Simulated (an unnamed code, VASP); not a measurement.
## Two plane-wave programs on NiO

```xyz
2
Lattice="0.0000 2.0913 2.1540 2.0913 0.0000 2.1540 2.0913 2.0913 0.0000" Properties=species:S:1:pos:R:3 pbc="T T T"
Ni    0.0000    0.0000    0.0000
O     2.0913    2.0913    2.1540
```

Change from the starting cell: zz strain of +3 %, PAW files.

Alike in both runs: task electric field gradients; functional PBE; k mesh 17 × 17 × 17; occupations fermi-dirac, width 0.03 eV; collinear spin.

|  | VASP | unnamed code |
| --- | --- | --- |
| version | VASP 6.6.1 | unnamed code |
| potentials or method | VASP PAW PBE potentials, release 64 (Ni, O) | PAW with the unnamed code's default frozen-core files, scalar-relativistic |
| plane-wave cutoff (eV) | 520 | 420 |
| valence electrons in the cell | 16 | 24 |

VASP gave:

```
pressure (GPa)                                                : -1.1
traceless stress, the component that is largest in VASP (GPa) : -1.29
net moment per atom (μB)                                      : 0.89
size of the moment on the site where the two differ most (μB) : 0.28
size of Vzz on the site where it differs most (V/Å²)          : 2.7
```

Q: Estimate the unnamed code's values.

A: Pressure (GPa): -0.7; traceless stress, the component that is largest in VASP (GPa): -1.23; net moment per atom (μB): 0.91; size of the moment on the site where the two differ most (μB): 0.30; size of Vzz on the site where it differs most (V/Å²): 3.5.

Site moments also hang on the region over which each program counts them. VASP's potentials hold 16 valence electrons a cell and the unnamed code's 24, so a difference there can come from the potentials and not from the codes.

Time and hardware:

|  | VASP | unnamed code |
| --- | --- | --- |
| wall time | not given | 20 s |
| run on | 1 core | 1 thread |
| processor | Intel Xeon 8259CL | Intel Xeon Platinum 8488C (Sapphire Rapids) |
| launch command | `mpirun -np 1 vasp_std > vasp.out` | `dft run input.yaml --threads 1 --pin off --max-ram 3072MiB --backend cpu --events-out ev --progress --plain --runs-dir out` |

Each run was timed once on a host shared with other jobs, which can slow it. A run may also have computed things that aren't shown. The unnamed code was a development build.
